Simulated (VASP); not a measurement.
Wanted: the native input for a VASP 6.6.1 run.

* Task: single point
* Functional: LDA
* Potentials or basis: VASP PAW LDA potentials, release 64 (Co_sv, Si)
* Cutoff: 690 eV
* k mesh: 2 × 2 × 2
* Occupations: fermi-dirac, width 0.025852 eV
* Spin: no spin polarisation
* Hubbard terms: Co d U = 3.7 eV
* Dipole correction: no
* Further INCAR settings: ALGO = Normal; EDIFF = 1e-06; NBANDS = 20

The structure of CoSi2 lies in POSCAR:

```
CoSi2
1.0
    0.0000000000      2.6825000000      2.6825000000
    2.6825000000      0.0000000000      2.6825000000
    2.6825000000      2.6825000000      0.0000000000
Co Si
1 2
Direct
    0.0000000000      0.0000000000      0.0000000000
    0.2500000000      0.2500000000      0.2500000000
    0.7500000000      0.7500000000      0.7500000000
```

The input as run:

INCAR

```
SYSTEM = CoSi2
  ALGO = Normal
  EDIFF = 1E-6
  ENCUT = 690
  GGA_COMPAT = .FALSE.
  ISIF = 2
  ISMEAR = -1
  LASPH = .TRUE.
  LCHARG = .FALSE.
  LDAU = .TRUE.
  LDAUJ = 0 0
  LDAUL = 2 -1
  LDAUPRINT = 1
  LDAUTYPE = 2
  LDAUU = 3.7 0
  LMAXMIX = 4
  LREAL = .FALSE.
  LWAVE = .FALSE.
  NBANDS = 20
  NELM = 200
  PREC = Accurate
  SIGMA = 0.025851999786435532
```

KPOINTS

```
k-points
0
G
  2 2 2
  0 0 0
```

Potentials or basis: VASP PAW LDA potentials, release 64 (Co_sv, Si).

The run is started by

```console
$ cat potpaw_LDA.64/Co_sv/POTCAR potpaw_LDA.64/Si/POTCAR > POTCAR
$ mpirun -np 1 vasp_std > vasp.out
```

Results of the run:

| Property | Result |
| --- | --- |
| Pressure | -13.8 GPa |
| Band gap on the k mesh | zero (an odd number of electrons rules out a gap without spin polarisation) |

Caveat: the k points lie up to 1.01 Å⁻¹ apart, too coarse for converged energies and pressures of a metal; the run has no spin polarisation; U without spin polarisation on a metal has little footing; the U is typed as a test and isn't derived for this compound.

It took 7.4 s on 1 thread of AMD EPYC 7R13 Processor (Zen 3), with other jobs on the host, peak memory 0.14 GiB.
